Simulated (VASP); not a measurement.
A run of VASP 6.6.1 is set up as follows.

Contents of INCAR:

```
PREC = Accurate
ENCUT = 500
EDIFF = 1E-7
ISMEAR = 1
SIGMA = 0.1
LREAL = False
LASPH = True
NELM = 120
ALGO = Normal
ISIF = 3
LWAVE = False
LCHARG = False
GGA = CA
IBRION = 2
NSW = 80
EDIFFG = -0.03
GGA_COMPAT = False
NELMIN = 4
```

Contents of KPOINTS:

```
Automatic mesh
0
Gamma
  14 14 14
```

Contents of POSCAR:

```
Pb
1.0
    0.0000000000      2.4750200000      2.4750200000
    2.4750200000      0.0000000000      2.4750200000
    2.4750200000      2.4750200000      0.0000000000
Pb
1
Direct
    0.0000000000      0.0000000000      0.0000000000
```

Potentials or basis: VASP PAW LDA potentials, release 64 (Pb_d).

Command:

```sh
$ cat potpaw_LDA.64/Pb_d/POTCAR > POTCAR
$ mpirun -np 1 vasp_std > vasp.out
```

**Question.** What does it give for the space group after relaxing (to 0.1 Å)?

**Answer.** Fm-3m (No. 225).

**Question.** What does it give for the relaxed volume?

**Answer.** 29.12 Å³/atom.

Final structure:
```cif
data_structure
_symmetry_space_group_name_H-M 'P 1'
_symmetry_Int_Tables_number 1
_cell_length_a 3.4532
_cell_length_b 3.4532
_cell_length_c 3.4532
_cell_angle_alpha 60.000
_cell_angle_beta 60.000
_cell_angle_gamma 60.000
_cell_volume 29.12
loop_
_atom_site_label
_atom_site_type_symbol
_atom_site_fract_x
_atom_site_fract_y
_atom_site_fract_z
_atom_site_occupancy
Pb1 Pb 0.00000 0.00000 0.00000 1
```

 Zero-point motion and thermal expansion aren't in these numbers.

The LDA cell relaxation behind this needed 79 s on one MPI rank of Intel Xeon 8481C. The host was shared, so the time is rough.
